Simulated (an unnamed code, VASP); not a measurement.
## One calculation of GaP2, two programs

Contents of INCAR:

```
ALGO = Normal
EDIFF = 1E-6
EDIFFG = -0.08
ENCUT = 600
GGA = PE
IBRION = 2
ISIF = 3
ISMEAR = 0
LASPH = T
LCHARG = F
LREAL = F
LWAVE = F
NELM = 60
NSW = 36
PREC = Accurate
SIGMA = 0.2
```

Contents of KPOINTS:

```
k-points
0
Gamma
  5 5 2
```

The input POSCAR:

```
GaP2
1.0
    3.7000000000      0.0000000000      0.0000000000
   -1.8500000000      3.2042939900      0.0000000000
    0.0000000000      0.0000000000      9.9000000000
Ga P
2 4
Direct
    0.6666666700      0.3333333300      0.7260000000
    0.3333333300      0.6666666700      0.2740000000
    0.3333333300      0.6666666700      0.0360000000
    0.6666666700      0.3333333300      0.9640000000
    0.6666666700      0.3333333300      0.3800000000
    0.3333333300      0.6666666700      0.6200000000
```

Input for the unnamed code:

```yaml
crystal:
  lattice:
    - [3.7, 0.0, 0.0]
    - [-1.85, 3.20429399, 0.0]
    - [0.0, 0.0, 9.9]
  atoms:
    - { symbol: Ga, position: [0.66666667, 0.33333333, 0.726] }
    - { symbol: Ga, position: [0.33333333, 0.66666667, 0.274] }
    - { symbol: P, position: [0.33333333, 0.66666667, 0.036] }
    - { symbol: P, position: [0.66666667, 0.33333333, 0.964] }
    - { symbol: P, position: [0.66666667, 0.33333333, 0.38] }
    - { symbol: P, position: [0.33333333, 0.66666667, 0.62] }
basis:
  ecutwfc: 420
kpoints:
  mp_grid: { grid: [5, 5, 2] }
hamiltonian:
  xc: pbe
scf:
  occupations: { method: gaussian, width: 0.2 }
  lower_state_search: "off"
output:
  forces: true
  stress: true
  eigenvalues: true
relax:
  adjacent_minimum: "off"
  f_tol: 0.08
  max_steps: 16
  cell: { stress_tol: 0.8 }
```

Alike in both runs: task relaxation of cell and atoms; functional PBE; k mesh 5 × 5 × 2; occupations gaussian, width 0.2 eV; no spin polarisation.

|  | VASP | unnamed code |
| --- | --- | --- |
| version | VASP 6.6.1 | unnamed code |
| potentials or method | VASP PAW PBE potentials, release 64 (Ga_d, P) | scalar-relativistic, plane waves, PAW |
| plane-wave cutoff (eV) | 600 | 420 |
| valence electrons in the cell | 46 | 46 |

The unnamed code gave:

```
gap on the k mesh at the Fermi level, each at its own relaxed structure (eV)  : none
relaxed volume (Å³/atom)                                                      : 20.94
relaxed length of the cell vector where the two differ most in proportion (Å) : 10.106
```

Question: Estimate VASP's values.

Answer: gap on the k mesh at the Fermi level, each at its own relaxed structure (eV): none; relaxed volume (Å³/atom): 20.86; relaxed length of the cell vector where the two differ most in proportion (Å): 10.073.

A gap of «none» marks a metal or a gap that the smearing closes.

The k mesh is coarse, so the values compare programs but aren't converged.

How long it took:

|  | unnamed code | VASP |
| --- | --- | --- |
| wall time | 9.3 s | not given |
| run on | 1 thread | 1 core |
| processor | Intel Xeon 6975P-C (Granite Rapids) | Intel Xeon 6975P-C (Granite Rapids) |
| launch command | `dft run input.yaml --threads 1 --pin off --max-ram 2560MiB --backend cpu --events-out ev --progress --plain --runs-dir out` | `mpirun -np 1 vasp_std > vasp.out` |

Each time is that of a single run on a shared host, so it is rough. The unnamed code's time covers its whole relaxation, of 5 steps. The unnamed code was a development build. These times show the scale of the cost.
